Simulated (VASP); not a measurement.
Input of a VASP 6.6.1 run:

File POSCAR:

```
Co
1.0
    0.0000000000      1.7134224700      1.7134224700
    1.7134224700      0.0000000000      1.7134224700
    1.7134224700      1.7134224700      0.0000000000
Co
1
Direct
    0.0000000000      0.0000000000      0.0000000000
```

Contents of INCAR.step1:

```
ALGO = Normal ; EDIFF = 1E-5
ENCUT = 510 ; GGA = PE
GGA_COMPAT = False ; ISIF = 2
ISMEAR = -1 ; LASPH = True
LCHARG = False ; LREAL = False
LWAVE = True ; NBANDS = 14
NELM = 120 ; PREC = Accurate
SIGMA = 0.1
```

INCAR.step2

```
ALGO = Normal ; EDIFF = 1E-6
ENCUT = 510 ; GGA = PE
GGA_COMPAT = False ; HFSCREEN = 0.2079
ISIF = 2 ; ISMEAR = -1
ISTART = 1 ; LASPH = True
LCHARG = False ; LHFCALC = True
LREAL = False ; LWAVE = False
NBANDS = 14 ; NELM = 120
PREC = Accurate ; PRECFOCK = Normal
SIGMA = 0.1
```

File KPOINTS:

```
k-points
0
Gamma
  6 6 6
```

Potentials or basis: VASP PAW PBE potentials, release 64 (Co_sv).

The run is started by

```bash
$ cat potpaw_PBE.64/Co_sv/POTCAR > POTCAR
$ cp INCAR.step1 INCAR
$ mpirun -np 1 vasp_std > vasp.out
$ cp INCAR.step2 INCAR
$ mpirun -np 1 vasp_std > vasp.out
```

(1) What does it give for the pressure?

(2) What does it give for the band gap on the k mesh?

## Answers

(1) -4.3 GPa.

(2) zero (an odd number of electrons rules out a gap without spin polarisation).

Caveat: the k points lie up to 0.53 Å⁻¹ apart, too coarse for converged energies and pressures of a metal; the PAW data sets were made with another functional, which shifts forces and pressure a little; the run has no spin polarisation.

The HSE06 single point behind this took 9.6 min (wall time) on one MPI rank of Intel Xeon Platinum 8259CL (Skylake/Cascade Lake). The host was shared with other jobs, which can slow a run.
